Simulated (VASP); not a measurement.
# H2SO3 in VASP: notebook, part 2 of 2

VASP 6.6.1.

## (4) Single point, r2SCAN+D3(BJ)

POSCAR

```
H2SO3
1.0
    7.4022880000      0.0000000000      0.0000000000
    0.0000000000      7.4022880000      0.0000000000
    0.0000000000      0.0000000000      7.4022880000
S O H
3 9 6
Direct
    0.4029024539      0.2382776785      0.1438474158
    0.6595393208      0.3186987591      0.5946809959
    0.9064359560      0.7207501248      0.1451172935
    0.5884531918      0.2186891404      0.0811911128
    0.3433262797      0.0820692197      0.2481800222
    0.6204973381      0.1281225481      0.6029892379
    0.5137060325      0.4264762463      0.5205552662
    0.8179498015      0.5888854905      0.2580418379
    0.8480486034      0.9021670057      0.1848077243
    0.6556216132      0.7046334863      0.8467652164
    0.3901631496      0.6343038801      0.2242820058
    1.0031628059      0.2445865386      0.0672494775
    0.6681042402      0.8237047788      0.8087094153
    0.5342537334      0.6968926364      0.8875093755
    0.4151284035      0.7520917857      0.2582985153
    0.5096127035      0.5970046018      0.2589334541
    0.9850062575      0.1467384139      0.1474003713
    0.9234171921      0.3427318688      0.0971186206
```

INCAR.step1

```
PREC = Accurate
ENCUT = 580
ISMEAR = -1
SIGMA = 0.002
LREAL = F
LASPH = T
NELM = 120
NBANDS = 54
GGA = PE
ALGO = Normal
EDIFF = 1E-5
LWAVE = T
LCHARG = F
GGA_COMPAT = F
```

INCAR.step2

```
PREC = Accurate
ENCUT = 580
EDIFF = 1E-6
ISMEAR = -1
SIGMA = 0.002
LREAL = F
LASPH = T
NELM = 120
ALGO = Normal
ISIF = 2
LWAVE = F
LCHARG = F
METAGGA = R2SCAN
LMIXTAU = T
IVDW = 12
VDW_S6 = 1.0
VDW_S8 = 0.78981345
VDW_A1 = 0.49484001
VDW_A2 = 5.73083694
NBANDS = 54
ISTART = 1
GGA_COMPAT = F
```

KPOINTS

```
Automatic mesh
0
Gamma
  1 1 1
```

Potentials or basis: VASP PAW PBE potentials, release 64 (S, O, H).

Run with:

```console
cat potpaw_PBE.64/S/POTCAR potpaw_PBE.64/O/POTCAR potpaw_PBE.64/H/POTCAR > POTCAR
cp INCAR.step1 INCAR
mpirun -np 1 vasp_gam > vasp.out
cp INCAR.step2 INCAR
mpirun -np 1 vasp_gam > vasp.out
```

OUTCAR:

```text
PREC = Accurate
   ENCUT = 580
   EDIFF = 1E-6
   ISMEAR = -1
   LREAL = F
   LASPH = T
   NELM = 120
   ISIF = 2
   METAGGA = R2SCAN
   IVDW = 12
   ISTART = 1
 IVDW          = 12

 ion  position               nearest neighbor table
   1  0.403  0.238  0.144-   4 1.46   5 1.46
   2  0.660  0.319  0.595-   6 1.44   7 1.45
   3  0.906  0.721  0.145-   9 1.44   8 1.44
   4  0.588  0.219  0.081-   1 1.46
   5  0.343  0.082  0.248-   1 1.46
   6  0.620  0.128  0.603-   2 1.44
   7  0.514  0.426  0.521-   2 1.45
   8  0.818  0.589  0.258-   3 1.44
   9  0.848  0.902  0.185-   3 1.44
  10  0.656  0.705  0.847-  13 0.93  14 0.95
  11  0.390  0.634  0.224-  15 0.93  16 0.96
  12  0.003  0.245  0.067-  17 0.95  18 0.96
  13  0.668  0.824  0.809-  10 0.93
  14  0.534  0.697  0.888-  10 0.95
  15  0.415  0.752  0.258-  11 0.93
  16  0.510  0.597  0.259-  11 0.96
  17  0.985  0.147  0.147-  12 0.95
  18  0.923  0.343  0.097-  12 0.96

[... 194 lines left out ...]
 cond. band min:      -1.4382432665   @ k =   0.0000   0.0000   0.0000
 fundamental gap:      2.7243938071
 Fermi energy:        -4.1079241482

 k-point     1 :       0.0000    0.0000    0.0000
  band No.  band energies     occupation
      1     -27.3777      2.00000
      2     -27.0984      2.00000
      3     -26.7307      2.00000
      4     -24.7083      2.00000
      5     -24.5022      2.00000
      6     -24.4260      2.00000
[... 43 lines left out ...]
     50       4.5955      0.00000
     51       5.1468      0.00000
 [bands above 51 left out]

------------------------ aborting loop because EDIFF is reached ----------------------------------------

 Edisp (eV)   -0.38046

 E8    (eV) :    -0.0760

  FORCE on cell =-STRESS in cart. coord.  units (eV):
  Direction    XX          YY          ZZ          XY          YZ          ZX
  --------------------------------------------------------------------------------------
  -------------------------------------------------------------------------------------
  Total      -2.68041     3.14300    -1.52919     0.77519    -0.76576    -0.56567
  in kB     -10.58800    12.41528    -6.04052     3.06211    -3.02486    -2.23448
  external pressure =       -1.40 kB  Pullay stress =        0.00 kB

 VOLUME and BASIS-vectors are now :
 -----------------------------------------------------------------------------
  energy-cutoff  :      580.00
  volume of cell :      405.60
      direct lattice vectors                 reciprocal lattice vectors
     7.402288000  0.000000000  0.000000000     0.135093366  0.000000000  0.000000000
     0.000000000  7.402288000  0.000000000     0.000000000  0.135093366  0.000000000
     0.000000000  0.000000000  7.402288000     0.000000000  0.000000000  0.135093366

 POSITION                                       TOTAL-FORCE (eV/Angst)
 -----------------------------------------------------------------------------------
      2.98240      1.76380      1.06480         0.720384     -1.733568      0.564842
      4.88210      2.35910      4.40200        -1.173515     -0.145209     -0.417087
      6.70970      5.33520      1.07420        -0.910934      0.585270      0.709554
      4.35590      1.61880      0.60100        -0.767094      0.756454     -0.067214
      2.54140      0.60750      1.83710        -0.188629      0.847046     -0.538712
      4.59310      0.94840      4.46350         0.515460      0.116186      0.282632
[... 10 lines left out ...]
      7.29130      1.08620      1.09110        -0.563738     -0.560715      0.660803
      6.83540      2.53700      0.71890        -0.207404     -0.357171      0.310632
 -----------------------------------------------------------------------------------
    total drift:                               -0.001779      0.001930     -0.000559

  FREE ENERGIE OF THE ION-ELECTRON SYSTEM (eV)
  ---------------------------------------------------
  free  energy   TOTEN  =      -115.7755091775 eV

  energy  without entropy=     -115.7755091775  energy(sigma->0) =     -115.77550918
```

OSZICAR.step1:

```text
N       E                     dE             d eps       ncg     rms          rms(c)
DAV:   1     0.838170253431E+03    0.83817E+03   -0.41595E+04   108   0.140E+03
DAV:   2    -0.100146956812E+02   -0.84818E+03   -0.81575E+03   146   0.320E+02
DAV:   3    -0.106910903663E+03   -0.96896E+02   -0.96182E+02   128   0.121E+02
DAV:   4    -0.108794558922E+03   -0.18837E+01   -0.18757E+01   136   0.188E+01
DAV:   5    -0.108839091744E+03   -0.44533E-01   -0.44441E-01   136   0.266E+00    0.640E+01
DAV:   6    -0.946713768171E+02    0.14168E+02   -0.54802E+01   128   0.343E+01    0.389E+01
DAV:   7    -0.944790970551E+02    0.19228E+00   -0.59958E+00   128   0.121E+01    0.116E+01
DAV:   8    -0.943438707539E+02    0.13523E+00   -0.36902E-01   128   0.303E+00    0.233E+00
DAV:   9    -0.943255216299E+02    0.18349E-01   -0.95993E-02   136   0.150E+00    0.108E+00
DAV:  10    -0.943240492335E+02    0.14724E-02   -0.82334E-03   136   0.534E-01    0.503E-01
DAV:  11    -0.943242845637E+02   -0.23533E-03   -0.43933E-03   120   0.331E-01    0.124E-01
DAV:  12    -0.943244789122E+02   -0.19435E-03   -0.42077E-04   130   0.984E-02    0.790E-02
DAV:  13    -0.943246810433E+02   -0.20213E-03   -0.31382E-04   108   0.812E-02    0.362E-02
DAV:  14    -0.943246871719E+02   -0.61286E-05   -0.52752E-05   128   0.427E-02
   1 F= -.94324687E+02 E0= -.94324687E+02  d E =-.814312E-12
```

Run time: 4 min. Hardware: 1 thread of Intel Xeon (Emerald Rapids), shared host; peak memory 0.54 GiB.

What came out:

* Free energy: -115.7755 eV
* Pressure: -0.1 GPa
* Largest force: 3.292 eV/Å
* Dispersion energy per atom: -0.021 eV

Forces in eV/Å, atoms in the order of the input:
```
S    0.720 -1.734  0.565
S   -1.174 -0.145 -0.417
S   -0.911  0.585  0.710
O   -0.767  0.756 -0.067
O   -0.189  0.847 -0.539
O    0.515  0.116  0.283
O    0.810 -0.144  0.352
O    0.251 -0.596 -0.394
O    0.604 -0.106 -0.390
O    0.676 -1.809  0.511
O    0.251 -1.497 -0.711
O    0.795  0.939 -1.067
H    0.323  2.043 -0.801
H   -0.877 -0.226  0.467
H   -0.652  3.188  0.493
H    0.396 -1.300  0.034
H   -0.564 -0.561  0.661
H   -0.207 -0.357  0.311
```

Stress tensor (GPa, compression positive):
```
-1.06  0.31 -0.22
 0.31  1.24 -0.30
-0.22 -0.30 -0.60
```

Levels at points of the mesh, in eV from the Fermi level:
| k point | band 36 | band 37 | band 38 | band 39 | band 40 | band 41 | band 42 | band 43 |
| --- | --- | --- | --- | --- | --- | --- | --- | --- |
| (0.00, 0.00, 0.00) | -0.96 | -0.94 | -0.48 | -0.05 | 2.67 | 2.80 | 3.03 | 6.23 |

Caveat: the k points lie up to 0.85 Å⁻¹ apart, too coarse for converged energies, forces and pressures; the atoms stand as in a frame of molecular dynamics; the PAW data sets were made with another functional, which shifts forces and pressure a little.

## (5) Single point, r2SCAN+D3(BJ)

POSCAR

```
H2SO3
1.0
    7.4022880000      0.0000000000      0.0000000000
    0.0000000000      7.4022880000      0.0000000000
    0.0000000000      0.0000000000      7.4022880000
S O H
3 9 6
Direct
    0.3961883137      0.2547455598      0.1627739964
    0.6676989601      0.3216167758      0.6158501263
    0.8855910497      0.7033500993      0.1442256773
    0.5632717884      0.3059324360      0.0766789944
    0.3631039484      0.0651555303      0.2017079044
    0.6522172604      0.1293789164      0.6299673831
    0.5304711192      0.4190326018      0.5112878613
    0.8114923386      0.5483304621      0.2303882259
    0.8521554417      0.8844022281      0.2046394304
    0.6484346462      0.7027691978      0.9069222921
    0.3971069486      0.6770744397      0.2052878786
    0.9990559676      0.2217017225      0.0423247515
    0.6084605192      0.7331246771      0.7944570652
    0.5428321622      0.7138198352      0.9813992647
    0.3461227123      0.7916065952      0.1799578725
    0.4165468839      0.6558917999      0.3322351143
    0.9715914863      0.0879998184      0.0390960200
    0.8822272249      0.2695923206     -0.0059441081
```

INCAR.step1

```
PREC = Accurate ; ENCUT = 580
ISMEAR = -1 ; SIGMA = 0.02
LREAL = F ; LASPH = T
NELM = 120 ; NBANDS = 54
GGA = PE ; ALGO = Normal
EDIFF = 1E-5 ; LWAVE = T
LCHARG = F ; GGA_COMPAT = F
```

INCAR.step2

```
PREC = Accurate ; ENCUT = 580
EDIFF = 1E-6 ; ISMEAR = -1
SIGMA = 0.02 ; LREAL = F
LASPH = T ; NELM = 120
ALGO = Normal ; ISIF = 2
LWAVE = F ; LCHARG = T
METAGGA = R2SCAN ; LMIXTAU = T
IVDW = 12 ; VDW_S6 = 1.0
VDW_S8 = 0.78981345 ; VDW_A1 = 0.49484001
VDW_A2 = 5.73083694 ; LELF = T
LVHAR = T ; NBANDS = 54
ISTART = 1 ; GGA_COMPAT = F
```

KPOINTS is that of step 4.

Run with:

```console
cat potpaw_PBE.64/S/POTCAR potpaw_PBE.64/O/POTCAR potpaw_PBE.64/H/POTCAR > POTCAR
cp INCAR.step1 INCAR
mpirun -np 1 vasp_gam > vasp.out
cp INCAR.step2 INCAR
mpirun -np 1 vasp_gam > vasp.out
```

Run time: 2.8 min. Hardware: 1 thread of Intel Xeon 8481C, shared host; peak memory 0.55 GiB.

It converged, with:

```
Free energy                : -115.9021 eV
Pressure                   : -0.6 GPa
Largest force              : 3.476 eV/Å
Dispersion energy per atom : -0.021 eV
```

Forces in eV/Å, atoms in the order of the input:
```
S   -0.124 -0.224  0.062
S   -0.927  0.779 -0.796
S    1.235 -0.082 -1.080
O   -0.371 -0.565 -0.027
O    0.298  0.646 -0.310
O   -0.060  0.046  0.008
O    0.950 -0.776  0.890
O   -0.425  0.152  0.782
O   -0.406 -0.061  0.560
O    0.794 -0.831  2.219
O    0.315 -1.420 -0.647
O   -1.679 -1.429 -0.979
H   -0.666  0.982 -3.267
H   -0.296 -0.320  0.907
H   -0.343  1.136  0.641
H   -0.016  0.434 -0.075
H    0.485  1.783  0.341
H    1.235 -0.251  0.772
```

Stress tensor (GPa, compression positive):
```
-0.93 -0.17 -0.30
-0.17 -1.46  0.36
-0.30  0.36  0.57
```

Levels at points of the mesh, in eV from the Fermi level:
| k point | band 37 | band 38 | band 39 | band 40 | band 41 | band 42 |
| --- | --- | --- | --- | --- | --- | --- |
| (0.00, 0.00, 0.00) | -1.23 | -0.81 | -0.52 | 1.99 | 2.67 | 3.36 |

Caveat: the k points lie up to 0.85 Å⁻¹ apart, too coarse for converged energies, forces and pressures; the PAW data sets were made with another functional, which shifts forces and pressure a little.

## (6) The runs side by side

| cell | smearing | pressure (GPa) | largest force (eV/Å) |
| --- | --- | --- | --- |
| as given, atomic positions A | fermi-dirac 0.002 eV | -1.1 | 3.58 |
| as given, atomic positions B | fermi-dirac 0.02 eV | -1.3 | 3.52 |
| as given, atomic positions C | fermi-dirac 0.002 eV | -0.1 | 3.29 |
| as given, atomic positions D | fermi-dirac 0.02 eV | -0.6 | 3.48 |

Alike in all rows: task single point; level r2SCAN+D3(BJ); potentials or basis VASP PAW PBE potentials, release 64 (S, O, H); no spin polarisation; k mesh 1 × 1 × 1; cutoff (eV) 580.

Caveats: all runs use coarse meshes; the PAW data sets were made with another functional, which shifts forces and pressure a little; the atoms stand as in a frame of molecular dynamics (at least some runs).

Absolute energies hang on the potentials; compare differences alone.
